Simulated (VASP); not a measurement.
# TiH3Pt3 (Pm-3m) in VASP: a series of runs

TiH3Pt3 is run at these levels: PBE; tasks: single point, relaxation of cell and atoms.

Program: VASP 6.6.1. These are calculated values, not measurements. Logs are shortened: lines on timing, memory, paths and dates and some standing lists are left out, and cuts for length are marked.

## (1) The cell of the first run

It takes space group Pm-3m (No. 221, cubic). Conventional cell: a = 4.120 Å, b = 4.120 Å, c = 4.120 Å, α = 90.00°, β = 90.00°, γ = 90.00°. Within 2.7 Å of Ti (site symmetry m-3m) lie 6 H at 2.06 Å. Within 2.7 Å of Pt (site symmetry 4/mmm) lie 4 H at 2.06 Å. Within 2.7 Å of H (site symmetry 4/mmm) lie 2 Ti at 2.06 Å and 4 Pt at 2.06 Å.

## (2) Single point, PBE

Input file INCAR:

```
PREC     = Accurate       # precision mode
ENCUT    = 520            # plane-wave cutoff, eV
EDIFF    = 1E-6           # SCF threshold, eV
ISMEAR   = 0              # smearing method
SIGMA    = 0.1            # smearing width, eV
LREAL    = F              # projectors in reciprocal space
LASPH    = T              # aspherical terms in the spheres
NELM     = 60             # most SCF steps
ALGO     = Normal         # electronic algorithm
ISIF     = 2              # what is computed and relaxed
LWAVE    = F              # write WAVECAR
LCHARG   = F              # write CHGCAR
GGA      = PE             # functional
NBANDS   = 32             # bands
```

Input file KPOINTS:

```
regular mesh
0
Gamma
  8 8 8
```

Input file POSCAR:

```
TiH3Pt3
1.0
    4.1203921377      0.0000000000      0.0000000000
    0.0000000000      4.1203921377      0.0000000000
    0.0000000000      0.0000000000      4.1203921377
Ti Pt H
1 3 3
Direct
    0.0000000000      0.0000000000      0.0000000000
    0.0000000000      0.5000000000      0.5000000000
    0.5000000000      0.0000000000      0.5000000000
    0.5000000000      0.5000000000      0.0000000000
    0.0000000000      0.0000000000      0.5000000000
    0.5000000000      0.0000000000      0.0000000000
    0.0000000000      0.5000000000      0.0000000000
```

Potentials or basis: VASP PAW PBE potentials, release 64 (Ti_sv, Pt, H).

Run with:

```
$ cat potpaw_PBE.64/Ti_sv/POTCAR potpaw_PBE.64/Pt/POTCAR potpaw_PBE.64/H/POTCAR > POTCAR
$ mpirun -np 1 vasp_std > vasp.out
```

OUTCAR:

```text
PREC = Accurate
   ENCUT = 520
   EDIFF = 1E-6
   ISMEAR = 0
   LREAL = F
   LASPH = T
   NELM = 60
   ISIF = 2
   GGA = PE

 ion  position               nearest neighbor table
   1  0.000  0.000  0.000-   2 2.91   3 2.91   4 2.91   2 2.91   3 2.91   2 2.91   4 2.91   2 2.91
                             3 2.91   4 2.91   3 2.91   4 2.91
   2  0.000  0.500  0.500-   5 2.06   7 2.06   7 2.06   5 2.06   3 2.91   1 2.91   4 2.91   4 2.91
                             1 2.91   3 2.91   1 2.91   1 2.91   3 2.91   4 2.91   4 2.91   3 2.91
   3  0.500  0.000  0.500-   5 2.06   6 2.06   6 2.06   5 2.06   2 2.91   1 2.91   4 2.91   4 2.91
                             2 2.91   4 2.91   4 2.91   1 2.91   2 2.91   1 2.91   1 2.91   2 2.91
   4  0.500  0.500  0.000-   6 2.06   7 2.06   6 2.06   7 2.06   2 2.91   2 2.91   3 2.91   1 2.91
                             3 2.91   3 2.91   3 2.91   1 2.91   2 2.91   1 2.91   2 2.91   1 2.91
   5  0.000  0.000  0.500-   2 2.06   3 2.06   2 2.06   3 2.06
   6  0.500  0.000  0.000-   3 2.06   4 2.06   3 2.06   4 2.06
   7  0.000  0.500  0.000-   2 2.06   4 2.06   2 2.06   4 2.06

  LATTYP: Found a simple cubic cell.
 ALAT       =     4.1203921377

  Lattice vectors:

 A1 = (   4.1203921377,   0.0000000000,   0.0000000000)
 A2 = (   0.0000000000,   4.1203921377,   0.0000000000)
 A3 = (   0.0000000000,   0.0000000000,   4.1203921377)

Analysis of symmetry for initial positions (statically):
=====================================================================
 Subroutine PRICEL returns:
 Original cell was already a primitive cell.

 Routine SETGRP: Setting up the symmetry group for a
 simple cubic supercell.

 Subroutine GETGRP returns: Found 48 space group operations
 (whereof 48 operations were pure point group operations)
 out of a pool of 48 trial point group operations.

The static configuration has the point symmetry O_h .

Analysis of symmetry for dynamics (positions and initial velocities):
=====================================================================
 Subroutine PRICEL returns:
 Original cell was already a primitive cell.

 Routine SETGRP: Setting up the symmetry group for a
 simple cubic supercell.

 Subroutine GETGRP returns: Found 48 space group operations
 (whereof 48 operations were pure point group operations)
 out of a pool of 48 trial point group operations.

The dynamic configuration has the point symmetry O_h .

 Subroutine INISYM returns: Found 48 space group operations
 (whereof 48 operations are pure point group operations),
 and found     1 'primitive' translations

----------------------------------------------------------------------------------------

                                     Primitive cell

  volume of cell :      69.9545

  direct lattice vectors                    reciprocal lattice vectors
     4.120392138  0.000000000  0.000000000     0.242695347  0.000000000  0.000000000
     0.000000000  4.120392138  0.000000000     0.000000000  0.242695347  0.000000000
     0.000000000  0.000000000  4.120392138     0.000000000  0.000000000  0.242695347

  length of vectors
     4.120392138  4.120392138  4.120392138     0.242695347  0.242695347  0.242695347

  position of ions in fractional coordinates (direct lattice)
     0.000000000  0.000000000  0.000000000
     0.000000000  0.500000000  0.500000000
     0.500000000  0.000000000  0.500000000
     0.500000000  0.500000000  0.000000000
     0.000000000  0.000000000  0.500000000
     0.500000000  0.000000000  0.000000000
     0.000000000  0.500000000  0.000000000

  ion indices of the primitive-cell ions
   primitive index   ion index
                 1           1
                 2           2
                 3           3
                 4           4
                 5           5
                 6           6
                 7           7

----------------------------------------------------------------------------------------

 KPOINTS: regular mesh

Automatic generation of k-mesh.
 Grid dimensions read from file:
 generate k-points for:    8    8    8

 Generating k-lattice:

  Cartesian coordinates                     Fractional coordinates (reciprocal lattice)
     0.030336918  0.000000000  0.000000000     0.125000000  0.000000000  0.000000000
     0.000000000  0.030336918  0.000000000     0.000000000  0.125000000  0.000000000
     0.000000000  0.000000000  0.030336918     0.000000000  0.000000000  0.125000000

  Length of vectors
     0.030336918  0.030336918  0.030336918

  Shift w.r.t. Gamma in fractional coordinates (k-lattice)
     0.000000000  0.000000000  0.000000000

 Subroutine IBZKPT returns following result:
 ===========================================

 Found     35 irreducible k-points:

 Following reciprocal coordinates:
            Coordinates               Weight
  0.000000  0.000000  0.000000      1.000000
  0.125000  0.000000  0.000000      6.000000
  0.250000  0.000000  0.000000      6.000000
  0.375000  0.000000  0.000000      6.000000
  0.500000  0.000000  0.000000      3.000000
  0.125000  0.125000  0.000000     12.000000
[... 16 lines left out ...]
  0.375000  0.375000  0.125000     24.000000
  0.500000  0.375000  0.125000     24.000000
 [... further k-points ...]
   k-points           NKPTS =     35   k-points in BZ     NKDIM =     35   number of bands    NBANDS=     32
   number of dos      NEDOS =    301   number of ions     NIONS =      7
   total plane-waves  NPLWV =  32768
   dimension x,y,z NGX =    32 NGY =   32 NGZ =   32
   dimension x,y,z NGXF=    64 NGYF=   64 NGZF=   64
   ions per type =               1   3   3
   NGX,Y,Z   is equivalent  to a cutoff of  12.91, 12.91, 12.91 a.u.
   NGXF,Y,Z  is equivalent  to a cutoff of  25.82, 25.82, 25.82 a.u.
 SYSTEM =  unknown system
   PREC   = accura    normal or accurate (medium, high low for compatibility)
   ISTART =      0    job   : 0-new  1-cont  2-samecut
   ICHARG =      2    charge: 1-file 2-atom 10-const
   ISPIN  =      1    spin polarized calculation?
   LNONCOLLINEAR =      F non collinear calculations
   LSORBIT =      F    spin-orbit coupling
   LASPH  =      T    aspherical Exc in radial PAW
   ENCUT  =  520.0 eV  38.22 Ry    6.18 a.u.   7.66  7.66  7.66*2*pi/ulx,y,z
   NELM   =     60;   NELMIN=  2; NELMDL= -5     # of ELM steps
   EDIFF  = 0.1E-05   stopping-criterion for ELM
   LREAL  =      F    real-space projection
   EDIFFG = 0.1E-04   stopping-criterion for IOM
   NSW    =      0    number of steps for IOM
   IBRION =     -1    ionic relax: 0-MD 1-quasi-New 2-CG
   NFREE  =      0    steps in history (QN), initial steepest desc. (CG)
   ISIF   =      2    stress and relaxation
   ISYM   =      2    0-nonsym 1-usesym 2-fastsym
   POTIM  = 0.5000    time-step for ionic-motion
   TEBEG  =    0.0;   TEEND  =   0.0 temperature during run
   PSTRESS=    0.0 pullay stress
   NELECT =      45.0000    total number of electrons
   NUPDOWN=      -1.0000    fix difference up-down
   EMIN   =  10.00;   EMAX   =-10.00  energy-range for DOS
   EFERMI =   0.00;   METHOD = LEGACY
   ISMEAR =     0;   SIGMA  =   0.10  broadening in eV -4-tet -1-fermi 0-gaus
   EFERMI_NEDOS =   21; number of points for ismear=-14 and -15
   IALGO  =     38    algorithm
   IMIX   =      4    mixing-type and parameters
     AMIX     =   0.40;   BMIX     =  1.00
     AMIX_MAG =   1.60;   BMIX_MAG =  1.00
  volume/ion in A,a.u.               =       9.99        67.44
  Fermi-wavevector in a.u.,A,eV,Ry     =   1.413211  2.670582 27.173098  1.997166
  Thomas-Fermi vector in A             =   2.534880
   LORBIT       =      0    0 simple, 1 ext, 2 COOP (PROOUT), +10 PAW based schemes
   GGA     = PE    functional components
   LHFCALC =     F    Hartree Fock is set to
   AEXX    =    0.0000 exact exchange contribution
   IVDW    =     0    specifies the selected vdW correction
   LEPSILON=     F    determine dielectric tensor
   LRPA    =     F    only Hartree local field effects (RPA)
 non-spin polarized calculation
 Gauss-broadening in eV      SIGMA  =   0.10
  energy-cutoff  :      520.00
  volume of cell :       69.95
 maximum number of plane-waves:      1924
 NGX is ok and might be reduce to    32

 number of electron      44.9999997 magnetization

 Free energy of the ion-electron system (eV)
  ---------------------------------------------------
  ext. energy  EPLUGINS =         0.00000000
  ---------------------------------------------------
  free energy    TOTEN  =       -37.24027973 eV

  energy without entropy =      -37.21563821  energy(sigma->0) =      -37.22795897

 E-fermi :  10.2140     XC(G=0): -12.8051

 val. band max:       10.1984609469   @ k =   0.5000   0.0000   0.0000
 cond. band min:      10.2240895879   @ k =   0.3750   0.0000   0.0000
 fundamental gap:      0.0256286409
 Fermi energy:        10.2140486814

 k-point     1 :       0.0000    0.0000    0.0000
  band No.  band energies     occupation
      1     -47.4902      2.00000
      2     -23.7593      2.00000
      3     -23.7593      2.00000
      4     -23.7593      2.00000
      5      -1.3298      2.00000
      6       0.9737      2.00000
[... 24 lines left out ...]
     31      16.8744      0.00000
     32      18.5655      0.00000

 k-point     2 :       0.1250    0.0000    0.0000
  band No.  band energies     occupation
      1     -47.4900      2.00000
      2     -23.7625      2.00000
      3     -23.7595      2.00000
      4     -23.7595      2.00000
      5      -1.1682      2.00000
      6       1.0167      2.00000
[... 24 lines left out ...]
     31      16.8498      0.00000
     32      17.0341      0.00000
[... 733 lines left out ...]
     31      16.7818      0.00000
     32      17.5875      0.00000

 k-point    24 :       0.5000    0.3750    0.1250
  band No.  band energies     occupation
      1     -47.4888      2.00000
      2     -23.7777      2.00000
      3     -23.7748      2.00000
      4     -23.7637      2.00000
      5       1.8264      2.00000
      6       1.8266      2.00000
[... 24 lines left out ...]
     31      16.8126      0.00000
     32      17.5861      0.00000

 [... further k-points ...]

------------------------ aborting loop because EDIFF is reached ----------------------------------------

  FORCE on cell =-STRESS in cart. coord.  units (eV):
  Direction    XX          YY          ZZ          XY          YZ          ZX
  --------------------------------------------------------------------------------------
  -------------------------------------------------------------------------------------
  Total       -0.0945896     -0.0945896     -0.0945896      0.0000000      0.0000000      0.0000000
  in kB       -2.1663987     -2.1663987     -2.1663987      0.0000000      0.0000000      0.0000000
  external PRESSURE =      -2.1663987 kB  Pullay stress =       0.0000000 kB

 VOLUME and BASIS-vectors are now :
 -----------------------------------------------------------------------------
  energy-cutoff  :      520.00
  volume of cell :       69.95
      direct lattice vectors                 reciprocal lattice vectors
     4.120392138  0.000000000  0.000000000     0.242695347  0.000000000  0.000000000
     0.000000000  4.120392138  0.000000000     0.000000000  0.242695347  0.000000000
     0.000000000  0.000000000  4.120392138     0.000000000  0.000000000  0.242695347

 POSITION                                       TOTAL-FORCE (eV/Angst)
 -----------------------------------------------------------------------------------
      0.00000      0.00000      0.00000         0.000000      0.000000      0.000000
      0.00000      2.06020      2.06020         0.000000      0.000000      0.000000
      2.06020      0.00000      2.06020         0.000000      0.000000      0.000000
      2.06020      2.06020      0.00000         0.000000      0.000000      0.000000
      0.00000      0.00000      2.06020         0.000000      0.000000      0.000000
      2.06020      0.00000      0.00000         0.000000      0.000000      0.000000
      0.00000      2.06020      0.00000         0.000000      0.000000      0.000000
 -----------------------------------------------------------------------------------
    total drift:                                0.000000     -0.000000     -0.000000

  FREE ENERGIE OF THE ION-ELECTRON SYSTEM (eV)
  ---------------------------------------------------
  free  energy   TOTEN  =       -37.2402797287 eV

  energy  without entropy=      -37.2156382105  energy(sigma->0) =      -37.22795897
```

Wall time 64 s (1 thread of Intel Xeon Platinum 8259CL at 2.50GHz (Skylake/Cascade Lake), shared host); peak memory 0.22 GiB.

What came out:

- Free energy: -37.2403 eV
- Pressure: -0.2 GPa
- Band gap on the k mesh: zero (an odd number of electrons rules out a gap without spin polarisation)

Levels at points of the mesh, in eV from the Fermi level:
| k point | band 19 | band 20 | band 21 | band 22 | band 23 | band 24 | band 25 | band 26 | band 27 | band 28 |
| --- | --- | --- | --- | --- | --- | --- | --- | --- | --- | --- |
| (0.00, 0.00, 0.00) | -0.36 | -0.36 | 0.60 | 0.60 | 0.60 | 0.79 | 0.79 | 1.82 | 1.82 | 1.82 |
| (0.50, 0.00, 0.00) | -2.58 | -1.55 | -0.36 | -0.16 | -0.16 | -0.02 | 0.13 | 1.78 | 4.78 | 4.85 |
| (0.50, 0.50, 0.00) | -2.97 | -2.30 | -2.14 | 0.18 | 0.23 | 0.23 | 0.30 | 0.30 | 2.17 | 2.52 |
| (0.50, 0.50, 0.50) | -2.92 | -0.85 | -0.85 | -0.85 | -0.77 | 0.92 | 0.92 | 0.92 | 1.17 | 1.17 |

Caveat: spin-orbit coupling is left out, which moves the levels of the heavy elements; an odd number of electrons without spin polarisation forces a metal; a magnetic or distorted state may lie lower.

## (3) Relaxation of cell and atoms, PBE

Input file INCAR:

```
SYSTEM = TiH3Pt3
ALGO = Normal
EDIFF = 1E-6
EDIFFG = -0.025
ENCUT = 600
GGA = PE
IBRION = 2
ISIF = 3
ISMEAR = 0
LASPH = .True.
LCHARG = .False.
LREAL = .False.
LWAVE = .False.
NELM = 80
NSW = 90
PREC = Accurate
SIGMA = 0.1
```

Input file KPOINTS:

```
k-points
0
Gamma
  8 8 8
  0 0 0
```

POSCAR is that of step 2.

Potentials or basis: VASP PAW PBE potentials, release 64 (Ti_sv, Pt, H).

Run with:

```
$ cat potpaw_PBE.64/Ti_sv/POTCAR potpaw_PBE.64/Pt/POTCAR potpaw_PBE.64/H/POTCAR > POTCAR
$ mpirun -np 1 vasp_std > vasp.out
```

Wall time 2 min (1 thread of Intel Xeon Platinum 8259CL at 2.50GHz (Skylake/Cascade Lake), shared host); peak memory 0.25 GiB.

It converged, with:

```yaml
Free_energy: -37.2421 eV
Pressure_after_relaxing: -0.1 GPa
Band_gap_on_the_k_mesh: zero (an odd number of electrons rules out a gap without spin polarisation)
```

Final structure:
```
Ti Pt H
1.0
     4.12039    0.00000    0.00000
     0.00000    4.12039    0.00000
     0.00000    0.00000    4.12039
Ti Pt H
1 3 3
Direct
  0.00000 0.00000 0.00000
  0.00000 0.50000 0.50000
  0.50000 0.00000 0.50000
  0.50000 0.50000 0.00000
  0.00000 0.00000 0.50000
  0.50000 0.00000 0.00000
  0.00000 0.50000 0.00000
```

Levels at points of the mesh, in eV from the Fermi level:
| k point | band 21 | band 22 | band 23 | band 24 | band 25 | band 26 |
| --- | --- | --- | --- | --- | --- | --- |
| (0.00, 0.00, 0.00) | 0.60 | 0.60 | 0.60 | 0.79 | 0.79 | 1.82 |
| (0.50, 0.00, 0.00) | -0.36 | -0.16 | -0.16 | -0.02 | 0.13 | 1.78 |
| (0.50, 0.50, 0.00) | -2.14 | 0.18 | 0.23 | 0.23 | 0.30 | 0.30 |
| (0.50, 0.50, 0.50) | -0.85 | -0.85 | -0.77 | 0.92 | 0.92 | 0.92 |

Caveat: the relaxation stopped at its first step, so nothing moved; spin-orbit coupling is left out, which moves the levels of the heavy elements; an odd number of electrons without spin polarisation forces a metal; a magnetic or distorted state may lie lower.

The gap in the log of VASP goes by the Fermi energy; the results here count the filled bands.